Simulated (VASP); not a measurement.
# KZnI3 (R3m) in VASP: single point with PBE

Aim: the single point of KZnI3 with PBE.

Program: VASP 6.6.1. These are calculated values, not measurements. Logs are shortened: lines on timing, memory, paths and dates and some standing lists are left out, and cuts for length are marked.

### 1 The cell of the first run

The structure is trigonal, space group R3m (No. 160). Conventional cell: a = 8.124 Å, b = 8.124 Å, c = 12.437 Å, α = 90.00°, β = 90.00°, γ = 120.00°. Within 5.4 Å of K (site symmetry 3m) lie 12 I at 4.09 to 5.24 Å and 4 Zn at 4.30 to 4.69 Å. Within 3.3 Å of Zn (site symmetry 3m) lie 3 I at 2.51 Å. I (site symmetry m) has 1 Zn at 2.51 Å within 3.3 Å.

The cell was generated, and may not be a known phase.

### 2 Single point, PBE

File INCAR:

```
PREC     = Accurate       # precision mode
ENCUT    = 500            # plane-wave cutoff, eV
EDIFF    = 1E-6           # SCF threshold, eV
ISMEAR   = 0              # smearing method
SIGMA    = 0.1            # smearing width, eV
LREAL    = False          # projectors in reciprocal space
LASPH    = True           # aspherical terms in the spheres
NELM     = 120            # most SCF steps
ALGO     = Normal         # electronic algorithm
ISIF     = 2              # what is computed and relaxed
LWAVE    = False          # write WAVECAR
LCHARG   = False          # write CHGCAR
GGA      = PE             # functional
NBANDS   = 29             # bands
GGA_COMPAT= False
```

File KPOINTS:

```
Automatic mesh
0
Gamma
  3 3 3
```

File POSCAR:

```
KZnI3
1.0
    4.0618241243      2.3450952516      4.1456479924
   -4.0618241243      2.3450952516      4.1456479924
    0.0000000000     -4.6901905032      4.1456479924
K Zn I
1 1 3
Direct
    0.3898831541      0.3898831541      0.3898831541
    0.0442986708      0.0442986708      0.0442986708
    0.8422477890      0.3735527572      0.8422477890
    0.8422477890      0.8422477890      0.3735527572
    0.3735527572      0.8422477890      0.8422477890
```

Potentials or basis: VASP PAW PBE potentials, release 64 (K_sv, Zn, I).

Started as:

```bash
> cat potpaw_PBE.64/K_sv/POTCAR potpaw_PBE.64/Zn/POTCAR potpaw_PBE.64/I/POTCAR > POTCAR
> mpirun -np 1 vasp_std > vasp.out
```

OUTCAR:

```text
PREC = Accurate
   ENCUT = 500
   EDIFF = 1E-6
   ISMEAR = 0
   LREAL = False
   LASPH = True
   NELM = 120
   ISIF = 2
   GGA = PE

 ion  position               nearest neighbor table
   1  0.390  0.390  0.390-
   2  0.044  0.044  0.044-   3 2.51   5 2.51   4 2.51
   3  0.842  0.374  0.842-   2 2.51
   4  0.842  0.842  0.374-   2 2.51
   5  0.374  0.842  0.842-   2 2.51

  LATTYP: Found a trigonal (rhomboedric) cell.
 ALAT       =     6.2597351568
 COS(alpha) =     0.1579065158

  Lattice vectors:

 A1 = (   4.0618241243,   2.3450952516,   4.1456479924)
 A2 = (  -4.0618241243,   2.3450952516,   4.1456479924)
 A3 = (   0.0000000000,  -4.6901905032,   4.1456479924)

Analysis of symmetry for initial positions (statically):
=====================================================================
 Subroutine PRICEL returns:
 Original cell was already a primitive cell.

 Routine SETGRP: Setting up the symmetry group for a
 trigonal (rhombohedral) supercell.

 Subroutine GETGRP returns: Found  6 space group operations
 (whereof  6 operations were pure point group operations)
 out of a pool of 12 trial point group operations.

The static configuration has the point symmetry C_3v.

Analysis of symmetry for dynamics (positions and initial velocities):
=====================================================================
 Subroutine PRICEL returns:
 Original cell was already a primitive cell.

 Routine SETGRP: Setting up the symmetry group for a
 trigonal (rhombohedral) supercell.

 Subroutine GETGRP returns: Found  6 space group operations
 (whereof  6 operations were pure point group operations)
 out of a pool of 12 trial point group operations.

The dynamic configuration has the point symmetry C_3v.

 Subroutine INISYM returns: Found  6 space group operations
 (whereof  6 operations are pure point group operations),
 and found     1 'primitive' translations

----------------------------------------------------------------------------------------

                                     Primitive cell

  volume of cell :     236.9328

  direct lattice vectors                    reciprocal lattice vectors
     4.061824124  2.345095252  4.145647992     0.123097403  0.071070319  0.080405605
    -4.061824124  2.345095252  4.145647992    -0.123097403  0.071070319  0.080405605
     0.000000000 -4.690190503  4.145647992     0.000000000 -0.142140637  0.080405605

  length of vectors
     6.259735157  6.259735157  6.259735157     0.163306528  0.163306528  0.163306528

  position of ions in fractional coordinates (direct lattice)
     0.389883154  0.389883154  0.389883154
     0.044298671  0.044298671  0.044298671
     0.842247789  0.373552757  0.842247789
     0.842247789  0.842247789  0.373552757
     0.373552757  0.842247789  0.842247789

  ion indices of the primitive-cell ions
   primitive index   ion index
                 1           1
                 2           2
                 3           3
                 4           4
                 5           5

----------------------------------------------------------------------------------------

 KPOINTS: Automatic mesh

Automatic generation of k-mesh.
 Grid dimensions read from file:
 generate k-points for:    3    3    3

 Generating k-lattice:

  Cartesian coordinates                     Fractional coordinates (reciprocal lattice)
     0.041032468  0.023690106  0.026801868     0.333333333  0.000000000  0.000000000
    -0.041032468  0.023690106  0.026801868     0.000000000  0.333333333  0.000000000
     0.000000000 -0.047380212  0.026801868     0.000000000  0.000000000  0.333333333

  Length of vectors
     0.054435509  0.054435509  0.054435509

  Shift w.r.t. Gamma in fractional coordinates (k-lattice)
     0.000000000  0.000000000  0.000000000

 Subroutine IBZKPT returns following result:
 ===========================================

 Found      6 irreducible k-points:

 Following reciprocal coordinates:
            Coordinates               Weight
  0.000000  0.000000  0.000000      1.000000
  0.333333  0.000000 -0.000000      6.000000
  0.333333  0.333333 -0.000000      6.000000
 -0.333333  0.333333  0.000000      6.000000
  0.333333  0.333333  0.333333      2.000000
 -0.333333  0.333333  0.333333      6.000000
   k-points           NKPTS =      6   k-points in BZ     NKDIM =      6   number of bands    NBANDS=     29
   number of dos      NEDOS =    301   number of ions     NIONS =      5
   total plane-waves  NPLWV = 110592
   dimension x,y,z NGX =    48 NGY =   48 NGZ =   48
   dimension x,y,z NGXF=    96 NGYF=   96 NGZF=   96
   ions per type =               1   1   3
   NGX,Y,Z   is equivalent  to a cutoff of  12.75, 12.75, 12.75 a.u.
   NGXF,Y,Z  is equivalent  to a cutoff of  25.50, 25.50, 25.50 a.u.
 SYSTEM =  unknown system
   PREC   = accura    normal or accurate (medium, high low for compatibility)
   ISTART =      0    job   : 0-new  1-cont  2-samecut
   ICHARG =      2    charge: 1-file 2-atom 10-const
   ISPIN  =      1    spin polarized calculation?
   LNONCOLLINEAR =      F non collinear calculations
   LSORBIT =      F    spin-orbit coupling
   LASPH  =      T    aspherical Exc in radial PAW
   ENCUT  =  500.0 eV  36.75 Ry    6.06 a.u.  11.41 11.41 11.41*2*pi/ulx,y,z
   NELM   =    120;   NELMIN=  2; NELMDL= -5     # of ELM steps
   EDIFF  = 0.1E-05   stopping-criterion for ELM
   LREAL  =      F    real-space projection
   EDIFFG = 0.1E-04   stopping-criterion for IOM
   NSW    =      0    number of steps for IOM
   IBRION =     -1    ionic relax: 0-MD 1-quasi-New 2-CG
   NFREE  =      0    steps in history (QN), initial steepest desc. (CG)
   ISIF   =      2    stress and relaxation
   ISYM   =      2    0-nonsym 1-usesym 2-fastsym
   POTIM  = 0.5000    time-step for ionic-motion
   TEBEG  =    0.0;   TEEND  =   0.0 temperature during run
   PSTRESS=    0.0 pullay stress
   NELECT =      42.0000    total number of electrons
   NUPDOWN=      -1.0000    fix difference up-down
   EMIN   =  10.00;   EMAX   =-10.00  energy-range for DOS
   EFERMI =   0.00;   METHOD = LEGACY
   ISMEAR =     0;   SIGMA  =   0.10  broadening in eV -4-tet -1-fermi 0-gaus
   EFERMI_NEDOS =   21; number of points for ismear=-14 and -15
   IALGO  =     38    algorithm
   IMIX   =      4    mixing-type and parameters
     AMIX     =   0.40;   BMIX     =  1.00
     AMIX_MAG =   1.60;   BMIX_MAG =  1.00
  volume/ion in A,a.u.               =      47.39       319.78
  Fermi-wavevector in a.u.,A,eV,Ry     =   0.919636  1.737861 11.506871  0.845731
  Thomas-Fermi vector in A             =   2.044852
   LORBIT       =      0    0 simple, 1 ext, 2 COOP (PROOUT), +10 PAW based schemes
   GGA     = PE    functional components
   LHFCALC =     F    Hartree Fock is set to
   AEXX    =    0.0000 exact exchange contribution
   IVDW    =     0    specifies the selected vdW correction
   LEPSILON=     F    determine dielectric tensor
   LRPA    =     F    only Hartree local field effects (RPA)
 non-spin polarized calculation
 Gauss-broadening in eV      SIGMA  =   0.10
  energy-cutoff  :      500.00
  volume of cell :      236.93
 maximum number of plane-waves:      6027
 NGX is ok and might be reduce to    48

 number of electron      42.0000006 magnetization

 Free energy of the ion-electron system (eV)
  ---------------------------------------------------
  ext. energy  EPLUGINS =         0.00000000
  ---------------------------------------------------
  free energy    TOTEN  =       -10.84420166 eV

  energy without entropy =      -10.84420166  energy(sigma->0) =      -10.84420166

 E-fermi :   0.3694     XC(G=0):  -6.9144

 val. band max:       -0.1076224461   @ k =   0.3333   0.3333   0.3333
 cond. band min:       2.2229923337   @ k =   0.0000   0.0000   0.0000
 fundamental gap:      2.3306147797
 Fermi energy:         0.3693580522

 k-point     1 :       0.0000    0.0000    0.0000
  band No.  band energies     occupation
      1     -30.1297      2.00000
      2     -13.6201      2.00000
      3     -13.5646      2.00000
      4     -13.5646      2.00000
      5     -11.6940      2.00000
      6     -11.1145      2.00000
[... 21 lines left out ...]
     28       5.8757      0.00000
     29       6.6197      0.00000

 k-point     2 :       0.3333    0.0000   -0.0000
  band No.  band energies     occupation
      1     -30.1297      2.00000
      2     -13.6207      2.00000
      3     -13.5675      2.00000
      4     -13.5647      2.00000
      5     -11.5777      2.00000
      6     -11.2485      2.00000
[... 21 lines left out ...]
     28       6.5660      0.00000
     29       6.6985      0.00000

 k-point     3 :       0.3333    0.3333   -0.0000
  band No.  band energies     occupation
      1     -30.1297      2.00000
      2     -13.6213      2.00000
      3     -13.5663      2.00000
      4     -13.5663      2.00000
      5     -11.5480      2.00000
      6     -11.2376      2.00000
[... 21 lines left out ...]
     28       6.5285      0.00000
     29       6.7877      0.00000

 k-point     4 :      -0.3333    0.3333    0.0000
  band No.  band energies     occupation
      1     -30.1297      2.00000
      2     -13.6212      2.00000
      3     -13.5677      2.00000
      4     -13.5662      2.00000
      5     -11.4293      2.00000
      6     -11.3773      2.00000
[... 21 lines left out ...]
     28       6.5749      0.00000
     29       6.7337      0.00000

 k-point     5 :       0.3333    0.3333    0.3333
  band No.  band energies     occupation
      1     -30.1297      2.00000
      2     -13.6218      2.00000
      3     -13.5653      2.00000
      4     -13.5653      2.00000
      5     -11.6145      2.00000
      6     -11.1502      2.00000
[... 21 lines left out ...]
     28       6.4600      0.00000
     29       6.8298      0.00000

 k-point     6 :      -0.3333    0.3333    0.3333
  band No.  band energies     occupation
      1     -30.1297      2.00000
      2     -13.6216      2.00000
      3     -13.5672      2.00000
      4     -13.5658      2.00000
      5     -11.5025      2.00000
      6     -11.2814      2.00000
[... 21 lines left out ...]
     28       6.8014      0.00000
     29       6.9334      0.00000

------------------------ aborting loop because EDIFF is reached ----------------------------------------

  FORCE on cell =-STRESS in cart. coord.  units (eV):
  Direction    XX          YY          ZZ          XY          YZ          ZX
  --------------------------------------------------------------------------------------
  -------------------------------------------------------------------------------------
  Total        1.4120235      1.4120235     -0.0438180      0.0000000     -0.0000000      0.0000000
  in kB        9.5483256      9.5483256     -0.2963045      0.0000000     -0.0000000      0.0000000
  external PRESSURE =       6.2667822 kB  Pullay stress =       0.0000000 kB

 VOLUME and BASIS-vectors are now :
 -----------------------------------------------------------------------------
  energy-cutoff  :      500.00
  volume of cell :      236.93
      direct lattice vectors                 reciprocal lattice vectors
     4.061824124  2.345095252  4.145647992     0.123097403  0.071070319  0.080405605
    -4.061824124  2.345095252  4.145647992    -0.123097403  0.071070319  0.080405605
     0.000000000 -4.690190503  4.145647992     0.000000000 -0.142140637  0.080405605

 POSITION                                       TOTAL-FORCE (eV/Angst)
 -----------------------------------------------------------------------------------
      0.00000      0.00000      4.84895         0.000000      0.000000      0.127892
      0.00000      0.00000      0.55094         0.000000     -0.000000     -0.613882
      1.90376     -1.09913      8.53194         0.007435     -0.004292      0.161997
      0.00000      2.19827      8.53194         0.000000      0.008585      0.161997
     -1.90376     -1.09913      8.53194        -0.007435     -0.004292      0.161997
 -----------------------------------------------------------------------------------
    total drift:                               -0.000000     -0.000001      0.000661

  FREE ENERGIE OF THE ION-ELECTRON SYSTEM (eV)
  ---------------------------------------------------
  free  energy   TOTEN  =       -10.8442016568 eV

  energy  without entropy=      -10.8442016568  energy(sigma->0) =      -10.84420166
```

It took 68 s on 1 thread of Intel Xeon 8481C, shared host; peak memory 0.33 GiB.

Results:

* Free energy: -10.8442 eV
* Pressure: 0.6 GPa
* Largest force: 0.614 eV/Å
* Band gap on the k mesh: 2.33 eV (least direct gap 2.35 eV)

Forces on the atoms (eV/Å):
```
K    0.000  0.000  0.128
Zn   0.000  0.000 -0.614
I    0.007 -0.004  0.162
I    0.000  0.009  0.162
I   -0.007 -0.004  0.162
```

Caveat: spin-orbit coupling is left out, which moves the levels of the heavy elements.
